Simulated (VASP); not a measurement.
In2O3, 10 atoms in the cell. It takes space group R-3c (No. 167, trigonal). The conventional cell has a = 5.508 Å, b = 5.508 Å, c = 14.854 Å, α = 90.00°, β = 90.00°, γ = 120.00°. Within 2.8 Å of In (site symmetry 3) lie 6 O at 2.14 to 2.27 Å. Within 3.0 Å of O (site symmetry 2) lie 4 In at 2.14 to 2.27 Å and 4 O at 2.83 to 2.99 Å.  This cell differs from its parent crystal: uniaxial z strain +2.0%.

```yaml
Program: VASP 6.6.1
Task: single point
Functional: HSE06
Potentials_or_basis: VASP PAW PBE potentials, release 64 (In_d, O)
Cutoff: 520 eV
k_mesh: 4 × 4 × 4
Occupations: gaussian, width 0.01 eV
Spin: no spin polarisation
Dipole_correction: no
Grid_for_exact_exchange_PRECFOCK: Fast
Further_INCAR_settings: ALGO = Normal; EDIFF = 1e-06; NBANDS = 55
Share_of_exact_exchange: 0.25
Screening_parameter: 0.2079 1/Å
```

Potentials or basis: VASP PAW PBE potentials, release 64 (In_d, O).

Run with:

```bash
$ cat potpaw_PBE.64/In_d/POTCAR potpaw_PBE.64/O/POTCAR > POTCAR
$ cp INCAR.step1 INCAR
$ mpirun -np 8 vasp_std > vasp.out
$ cp INCAR.step2 INCAR
$ mpirun -np 8 vasp_std > vasp.out
```

Hardware: 8 MPI ranks on Intel(R) Xeon(R) Platinum 8488C (Sapphire Rapids), on a shared host.

Question: How long does it take, and how much memory?

Answer: Run time: 53 min on 8 MPI ranks on Intel(R) Xeon(R) Platinum 8488C (Sapphire Rapids), on a shared host, peak memory 0.52 GiB a rank. Counts: k points 13.
